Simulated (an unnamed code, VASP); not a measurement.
## One calculation of MgTl2PtC6N6, two programs

```
Mg Tl Pt C N
1.0
     0.00000    5.16200    5.16200
     5.16200    0.00000    5.16200
     5.16200    5.16200    0.00000
Mg Tl Pt C N
1 2 1 6 6
Direct
  0.50000 0.50000 0.50000
  0.25000 0.25000 0.25000
  0.75000 0.75000 0.75000
  0.00000 0.00000 0.00000
  0.81432 0.18568 0.18568
  0.18568 0.81432 0.18568
  0.18568 0.18568 0.81432
  0.18568 0.81432 0.81432
  0.81432 0.18568 0.81432
  0.81432 0.81432 0.18568
  0.70099 0.29901 0.29901
  0.29901 0.70099 0.29901
  0.29901 0.29901 0.70099
  0.29901 0.70099 0.70099
  0.70099 0.29901 0.70099
  0.70099 0.70099 0.29901
```

Alike in both runs: task single point; functional PBE; k mesh 4 × 4 × 4; occupations gaussian, width 0.1 eV; no spin polarisation.

|  | VASP | unnamed code |
| --- | --- | --- |
| version | VASP 6.6.1 | unnamed code |
| potentials or method | VASP PAW PBE potentials, release 64 (Mg, Tl_d, Pt, C, N) | scalar-relativistic, plane waves, PAW |
| plane-wave cutoff (eV) | 520 | 420 |
| valence electrons in the cell | 92 | 108 |

```csv
,VASP,unnamed code,unnamed code less VASP
gap on the k mesh at the Fermi level (eV),none,none,-
pressure (GPa),9.0,8.8,-0.26
rms of the force components (eV/Å),1.004,1.173,+0.1684
```

Atom by atom the forces differ by 0.197 eV/Å (rms over components). A gap of «none» marks a metal or a gap that the smearing closes. The functional is the same, so the differences come from potentials, cutoffs and numerics. VASP's potentials hold 92 valence electrons a cell and the unnamed code's 108, so a difference there can come from the potentials and not from the codes.

Neither program's run includes spin-orbit coupling. Noted on VASP's run: the standard files for N, O and F lose accuracy on very short bonds.

Time and hardware:

- unnamed code: 10 s of wall time on 1 thread of an Intel Xeon Platinum 8259CL (Skylake/Cascade Lake), started by `dft run input.yaml --threads 1 --pin off --max-ram 2560MiB --backend cpu --events-out ev --progress --plain --runs-dir out`.

Each run was timed once on a shared host, so it is rough. A time includes anything else that the run computed. The unnamed code was a development build. These times show the scale of the cost.
